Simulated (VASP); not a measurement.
# SiC (F-43m) in VASP: elastic constants with LDA

Aim: the elastic constants of SiC with LDA.

Program: VASP 6.6.1. These are calculated values, not measurements. Logs are shortened: lines on timing, memory, paths and dates and some standing lists are left out, and cuts for length are marked.

## (1) The cell of the first run

The structure is cubic, space group F-43m (No. 216). The conventional cell has a = 4.329 Å, b = 4.329 Å, c = 4.329 Å, α = 90.00°, β = 90.00°, γ = 90.00°. Si (site symmetry -43m) has 4 C at 1.87 Å within 2.5 Å. Within 2.5 Å of C (site symmetry -43m) lie 4 Si at 1.87 Å.

## (2) Elastic constants, LDA

File INCAR:

```
PREC = Accurate
ENCUT = 600
EDIFF = 1E-8
ISMEAR = 0
SIGMA = 0.01
LREAL = False
LASPH = True
NELM = 120
ALGO = Normal
ISIF = 3
LWAVE = False
LCHARG = False
NBANDS = 11
IBRION = 6
NFREE = 2
POTIM = 0.015
NSW = 1
GGA_COMPAT = False
```

File KPOINTS:

```
regular mesh
0
Gamma
  10 10 10
```

File POSCAR:

```
SiC
1.0
    0.0000000000      2.1644917128      2.1644917128
    2.1644917128      0.0000000000      2.1644917128
    2.1644917128      2.1644917128      0.0000000000
Si C
1 1
Direct
    0.0000000000      0.0000000000      0.0000000000
    0.2500000000      0.2500000000      0.2500000000
```

Potentials or basis: VASP PAW LDA potentials, release 64 (Si, C).

Command:

```console
> cat potpaw_LDA.64/Si/POTCAR potpaw_LDA.64/C/POTCAR > POTCAR
> mpirun -np 1 vasp_std > vasp.out
```

OUTCAR:

```text
PREC = Accurate
   ENCUT = 600
   EDIFF = 1E-8
   ISMEAR = 0
   LREAL = False
   LASPH = True
   NELM = 120
   ISIF = 3
   IBRION = 6
   NFREE = 2
   POTIM = 0.015
   NSW = 1

 ion  position               nearest neighbor table
   1  0.000  0.000  0.000-   2 1.87   2 1.87   2 1.87   2 1.87
   2  0.250  0.250  0.250-   1 1.87   1 1.87   1 1.87   1 1.87

  LATTYP: Found a face centered cubic cell.
 ALAT       =     4.3289834256

  Lattice vectors:

 A1 = (   0.0000000000,   2.1644917128,   2.1644917128)
 A2 = (   2.1644917128,   0.0000000000,   2.1644917128)
 A3 = (   2.1644917128,   2.1644917128,   0.0000000000)

Analysis of symmetry for initial positions (statically):
=====================================================================
 Subroutine PRICEL returns:
 Original cell was already a primitive cell.

 Routine SETGRP: Setting up the symmetry group for a
 face centered cubic supercell.

 Subroutine GETGRP returns: Found 24 space group operations
 (whereof 24 operations were pure point group operations)
 out of a pool of 48 trial point group operations.

The static configuration has the point symmetry T_d .

Analysis of symmetry for dynamics (positions and initial velocities):
=====================================================================
 Subroutine PRICEL returns:
 Original cell was already a primitive cell.

 Routine SETGRP: Setting up the symmetry group for a
 face centered cubic supercell.

 Subroutine GETGRP returns: Found 24 space group operations
 (whereof 24 operations were pure point group operations)
 out of a pool of 48 trial point group operations.

The dynamic configuration has the point symmetry T_d .

 Subroutine INISYM returns: Found 24 space group operations
 (whereof 24 operations are pure point group operations),
 and found     1 'primitive' translations

----------------------------------------------------------------------------------------

                                     Primitive cell

  volume of cell :      20.2814

  direct lattice vectors                    reciprocal lattice vectors
     0.000000000  2.164491713  2.164491713    -0.231001115  0.231001115  0.231001115
     2.164491713  0.000000000  2.164491713     0.231001115 -0.231001115  0.231001115
     2.164491713  2.164491713  0.000000000     0.231001115  0.231001115 -0.231001115

  length of vectors
     3.061053536  3.061053536  3.061053536     0.400105669  0.400105669  0.400105669

  position of ions in fractional coordinates (direct lattice)
     0.000000000  0.000000000  0.000000000
     0.250000000  0.250000000  0.250000000

  ion indices of the primitive-cell ions
   primitive index   ion index
                 1           1
                 2           2

----------------------------------------------------------------------------------------

 KPOINTS: regular mesh

Automatic generation of k-mesh.
 Grid dimensions read from file:
 generate k-points for:   10   10   10

 Generating k-lattice:

  Cartesian coordinates                     Fractional coordinates (reciprocal lattice)
    -0.023100112  0.023100112  0.023100112     0.100000000  0.000000000  0.000000000
     0.023100112 -0.023100112  0.023100112     0.000000000  0.100000000  0.000000000
     0.023100112  0.023100112 -0.023100112     0.000000000  0.000000000  0.100000000

  Length of vectors
     0.040010567  0.040010567  0.040010567

  Shift w.r.t. Gamma in fractional coordinates (k-lattice)
     0.000000000  0.000000000  0.000000000

 Subroutine IBZKPT returns following result:
 ===========================================

 Found     47 irreducible k-points:

 Following reciprocal coordinates:
            Coordinates               Weight
  0.000000  0.000000  0.000000      1.000000
  0.100000  0.000000  0.000000      8.000000
  0.200000  0.000000  0.000000      8.000000
  0.300000  0.000000  0.000000      8.000000
  0.400000  0.000000  0.000000      8.000000
  0.500000  0.000000  0.000000      4.000000
[... 16 lines left out ...]
  0.300000  0.300000  0.000000      6.000000
  0.400000  0.300000  0.000000     24.000000
 [... further k-points ...]
   k-points           NKPTS =     47   k-points in BZ     NKDIM =     47   number of bands    NBANDS=     11
[... 39 lines left out ...]
  Fermi-wavevector in a.u.,A,eV,Ry     =   1.200620  2.268843 19.612640  1.441488
  Thomas-Fermi vector in A             =   2.336451
   LORBIT       =      0    0 simple, 1 ext, 2 COOP (PROOUT), +10 PAW based schemes
   GGA     = CA    functional components
   LHFCALC =     F    Hartree Fock is set to
   AEXX    =    0.0000 exact exchange contribution
   IVDW    =     0    specifies the selected vdW correction
   LEPSILON=     F    determine dielectric tensor
   LRPA    =     F    only Hartree local field effects (RPA)
 finite differences with symmetry
 non-spin polarized calculation
 Gauss-broadening in eV      SIGMA  =   0.01
  energy-cutoff  :      600.00
  volume of cell :       20.28
 maximum number of plane-waves:       700
   NGX = 13   NGY = 13   NGZ = 13

--------------------------------------- Ionic step        1  -------------------------------------------

 number of electron       8.0000000 magnetization

 Free energy of the ion-electron system (eV)
  ---------------------------------------------------
  ext. energy  EPLUGINS =         0.00000000
  ---------------------------------------------------
  free energy    TOTEN  =       -16.64463010 eV

  energy without entropy =      -16.64463010  energy(sigma->0) =      -16.64463010

------------------------ aborting loop because EDIFF is reached ----------------------------------------

  FORCE on cell =-STRESS in cart. coord.  units (eV):
  Direction    XX          YY          ZZ          XY          YZ          ZX
  --------------------------------------------------------------------------------------
  -------------------------------------------------------------------------------------
  Total        0.0313948      0.0313948      0.0313948      0.0000000     -0.0000000     -0.0000000
  in kB        2.4801089      2.4801089      2.4801089      0.0000000     -0.0000000     -0.0000000
  external PRESSURE =       2.4801089 kB  Pullay stress =       0.0000000 kB
[... 89 lines left out ...]
  FREE ENERGIE OF THE ION-ELECTRON SYSTEM (eV)
  ---------------------------------------------------
  free  energy   TOTEN  =       -16.6383895584 eV

  energy  without entropy=      -16.6383895584  energy(sigma->0) =      -16.63838956

[... ionic steps 4 to 14 ...]

--------------------------------------- Ionic step       15  -------------------------------------------

 number of electron       8.0000000 magnetization

------------------------ aborting loop because EDIFF is reached ----------------------------------------
[... 67 lines left out ...]
--------------------------------------- Ionic step       17  -------------------------------------------

 number of electron       8.0000000 magnetization

 Free energy of the ion-electron system (eV)
  ---------------------------------------------------
  ext. energy  EPLUGINS =         0.00000000
  ---------------------------------------------------
  free energy    TOTEN  =       -16.64241533 eV

  energy without entropy =      -16.64241533  energy(sigma->0) =      -16.64241533

 E-fermi :   8.5149     XC(G=0): -11.6419

 val. band max:        8.3614512078   @ k =   0.0000   0.0000   0.0000
 cond. band min:       9.5776957346   @ k =   0.5000   0.5000   0.0000
 fundamental gap:      1.2162445267
 Fermi energy:         8.5149266694

 k-point     1 :       0.0000    0.0000    0.0000
  band No.  band energies     occupation
      1      -7.1825      2.00000
      2       8.2182      2.00000
      3       8.2910      2.00000
      4       8.3615      2.00000
      5      14.8175      0.00000
      6      15.5930      0.00000
      7      15.6218      0.00000
      8      15.6525      0.00000
      9      22.8670      0.00000
     10      22.8672      0.00000
     11      24.7737      0.00000
[... 309 lines left out ...]
 k-point    24 :       0.4000    0.3000    0.0000
  band No.  band energies     occupation
      1      -3.9655      2.00000
      2       2.7115      2.00000
      3       5.1113      2.00000
      4       5.6267      2.00000
      5      11.1042      0.00000
      6      13.8766      0.00000
      7      19.9902      0.00000
      8      20.2837      0.00000
      9      22.0910      0.00000
     10      26.4087      0.00000
     11      29.7628      0.00000

 [... further k-points ...]

------------------------ aborting loop because EDIFF is reached ----------------------------------------

  FORCE on cell =-STRESS in cart. coord.  units (eV):
  Direction    XX          YY          ZZ          XY          YZ          ZX
  --------------------------------------------------------------------------------------
  -------------------------------------------------------------------------------------
  Total        0.0310967      0.0367223      0.0367223      0.0000000      0.1311692      0.0000000
  in kB        2.4565599      2.9009694      2.9009694      0.0000000     10.3620221      0.0000000
  external PRESSURE =       2.7528329 kB  Pullay stress =       0.0000000 kB
[... 17 lines left out ...]
  FREE ENERGIE OF THE ION-ELECTRON SYSTEM (eV)
  ---------------------------------------------------
  free  energy   TOTEN  =       -16.6424153327 eV

  energy  without entropy=      -16.6424153327  energy(sigma->0) =      -16.64241533

 INTERNAL STRAIN TENSORS FROM STRAINED CELLS
 ============================================

 INTERNAL STRAIN TENSOR FOR ION    1 for displacements in x,y,z  (eV/Angst):
          X           Y           Z          XY          YZ          ZX
  --------------------------------------------------------------------------------
  x     0.00000    -0.00000     0.00000     0.00000     8.74619     0.00000
  y     0.00000    -0.00000     0.00000     0.00000    -0.00000     8.74626
  z     0.00000    -0.00000     0.00000     8.74595    -0.00000     0.00000

 INTERNAL STRAIN TENSORS FROM DISPLACED ATOMS
 ============================================

 INTERNAL STRAIN TENSOR FOR ION    1 for displacements in x,y,z  (eV/Angst):
          X           Y           Z          XY          YZ          ZX
  --------------------------------------------------------------------------------
  x    -0.00000    -0.00000    -0.00000     0.00000     8.74156     0.00000
  y    -0.00000     0.00000    -0.00000     0.00000     0.00000     8.74156
  z    -0.00000    -0.00000    -0.00000     8.74156     0.00000     0.00000

 INTERNAL STRAIN TENSOR FOR ION    2 for displacements in x,y,z  (eV/Angst):
          X           Y           Z          XY          YZ          ZX
  --------------------------------------------------------------------------------
  x    -0.00000    -0.00000    -0.00000     0.00000    -8.74258     0.00000
  y     0.00000     0.00000     0.00000     0.00000     0.00000    -8.74258
  z    -0.00000    -0.00000    -0.00000    -8.74258     0.00000     0.00000

 Eigenvectors and eigenvalues of the dynamical matrix
 ----------------------------------------------------

   1 f  =   23.912607 THz   150.247338 2PiTHz  797.638697 cm-1    98.894550 meV
             X         Y         Z           dx          dy          dz
      0.000000  0.000000  0.000000     0.000000    0.000000   -0.547309
      1.082246  1.082246  1.082246     0.000000    0.000000    0.836930
[... 21 lines left out ...]
   6 f/i=    0.000227 THz     0.001424 2PiTHz    0.007560 cm-1     0.000937 meV
             X         Y         Z           dx          dy          dz
      0.000000  0.000000  0.000000    -0.492081    0.676985    0.000000
      1.082246  1.082246  1.082246    -0.321795    0.442713    0.000000

--------------------------------------------------------------------------------------------------------

 ELASTIC MODULI CONTR FROM IONIC RELAXATION (kBar)
 Direction    XX          YY          ZZ          XY          YZ          ZX
 --------------------------------------------------------------------------------
 XX          -0.0000     -0.0000     -0.0000     -0.0000     -0.0000      0.0000
 YY          -0.0000     -0.0000     -0.0000     -0.0000     -0.0000      0.0000
 ZZ          -0.0000     -0.0000     -0.0000     -0.0000     -0.0000      0.0000
 XY          -0.0000     -0.0000     -0.0000   -306.7184      0.0000      0.0000
 YZ          -0.0000     -0.0000     -0.0000      0.0000   -306.7184      0.0000
 ZX           0.0000      0.0000      0.0000      0.0000      0.0000   -306.7184
 --------------------------------------------------------------------------------

 TOTAL ELASTIC MODULI (kBar)
 Direction    XX          YY          ZZ          XY          YZ          ZX
 --------------------------------------------------------------------------------
 XX        4025.7952   1424.1451   1424.1451     -0.0000     -0.0000     -0.0000
 YY        1424.1451   4025.7952   1424.1451      0.0000     -0.0000      0.0000
 ZZ        1424.1451   1424.1451   4025.7952     -0.0000      0.0000     -0.0000
 XY          -0.0000      0.0000     -0.0000   2531.2863      0.0000      0.0000
 YZ          -0.0000     -0.0000      0.0000      0.0000   2531.2863      0.0000
 ZX          -0.0000      0.0000     -0.0000      0.0000      0.0000   2531.2863
 --------------------------------------------------------------------------------
```

Run time: 4.9 min. Hardware: 1 thread of Intel Xeon 8481C, shared host; peak memory 0.24 GiB.

Results:

- Elastic constants C11, C12, C44: 403, 142, 253 GPa
- Voigt bulk modulus: 229 GPa
- Highest phonon frequency at Γ, LO-TO splitting left out: 798 cm⁻¹

Phonon frequencies in cm⁻¹ (negative: imaginary):
| q point | frequencies |
| --- | --- |
| (0.000, 0.000, 0.000) | 0 0 0 798 798 798 |

Elastic tensor in Voigt notation (GPa, in the Cartesian axes of the cell as first typed):
```
403 142 142   0   0   0
142 403 142   0   0   0
142 142 403   0   0   0
  0   0   0 253   0   0
  0   0   0   0 253   0
  0   0   0   0   0 253
```

Clamped-ion elastic tensor (GPa):
```
403 142 142   0   0   0
142 403 142   0   0   0
142 142 403   0   0   0
  0   0   0 284   0   0
  0   0   0   0 284   0
  0   0   0   0   0 284
```
